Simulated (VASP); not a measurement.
KF:

```
K F
1.0
     1.91403   -3.21114    0.00910
    -5.55049   -3.10052   -0.06526
    -0.06567   -0.01935   -6.54312
K F
4 4
Direct
  0.52810 0.50902 0.51264
  0.00638 0.98498 0.51757
  0.99050 0.99705 0.00496
  0.47895 0.49588 0.98360
  0.01639 0.65492 0.21867
  0.45977 0.17099 0.26432
  0.50702 0.82932 0.75261
  0.01288 0.35783 0.74562
```

* Program: VASP 6.6.1
* Task: relaxation of cell and atoms
* Functional: PBE
* Potentials or basis: VASP PAW PBE potentials, release 64 (K_sv, F)
* Cutoff: 600 eV
* k mesh: 4 × 2 × 2
* Occupations: gaussian, width 0.1 eV
* Spin: no spin polarisation

At the start: pressure 1.5 GPa; volume 19.43 Å³/atom.

How do energy, volume and symmetry change on relaxing?

Over 13 steps the energy falls by 32.3 meV/atom and the volume is 19.97 Å³/atom (+2.8 %); space group P1 (No. 1, to 0.1 Å) before, P6_3/mmc (No. 194, to 0.1 Å).

The path:
| step | energy change (eV) | largest force (eV/Å) | pressure (GPa) | volume (Å³) |
| --- | --- | --- | --- | --- |
| 1 | 0.0000 | 0.7382 | 1.45 | 155.43 |
| 2 | -0.1061 | 0.4809 | 0.42 | 159.43 |
| 3 | -0.1693 | 0.2946 | -0.86 | 166.00 |
| 4 | -0.2003 | 0.2529 | -0.51 | 163.46 |
| 5 | -0.2259 | 0.1767 | 0.48 | 157.56 |
| 6 | -0.2267 | 0.1788 | 0.31 | 158.46 |
| 7 | -0.2390 | 0.1359 | 0.18 | 159.00 |
| 8 | -0.2487 | 0.0853 | -0.04 | 160.01 |
| 9 | -0.2525 | 0.0575 | 0.00 | 159.83 |
| 10 | -0.2553 | 0.0609 | 0.05 | 159.50 |
| 11 | -0.2567 | 0.0372 | -0.03 | 159.96 |
| 12 | -0.2573 | 0.0315 | -0.13 | 160.51 |
| 13 | -0.2582 | 0.0190 | 0.01 | 159.73 |

Final structure:
```cif
data_structure
_symmetry_space_group_name_H-M 'P 1'
_symmetry_Int_Tables_number 1
_cell_length_a 3.7379
_cell_length_b 6.4742
_cell_length_c 6.6004
_cell_angle_alpha 89.952
_cell_angle_beta 89.991
_cell_angle_gamma 90.015
_cell_volume 159.73
loop_
_atom_site_label
_atom_site_type_symbol
_atom_site_fract_x
_atom_site_fract_y
_atom_site_fract_z
_atom_site_occupancy
K1 K 0.50114 0.49979 0.49865 1
K2 K 0.99979 0.00014 0.50115 1
K3 K 0.99785 0.00020 0.00149 1
K4 K 0.50020 0.49994 0.99915 1
F1 F 0.00160 0.66654 0.24993 1
F2 F 0.49936 0.16715 0.25010 1
F3 F 0.49772 0.83270 0.75022 1
F4 F 0.00234 0.33354 0.74932 1
```

Caveat: the k points lie up to 0.49 Å⁻¹ apart in the final cell.

Time and hardware: the PBE cell relaxation behind this (8 atoms in its input) took 7.6 min of wall time on one MPI rank of AMD EPYC 9R45 (Zen 5). Launch command: `mpirun -np 1 vasp_std > vasp.out`. The host was shared with other jobs, which can slow a run.
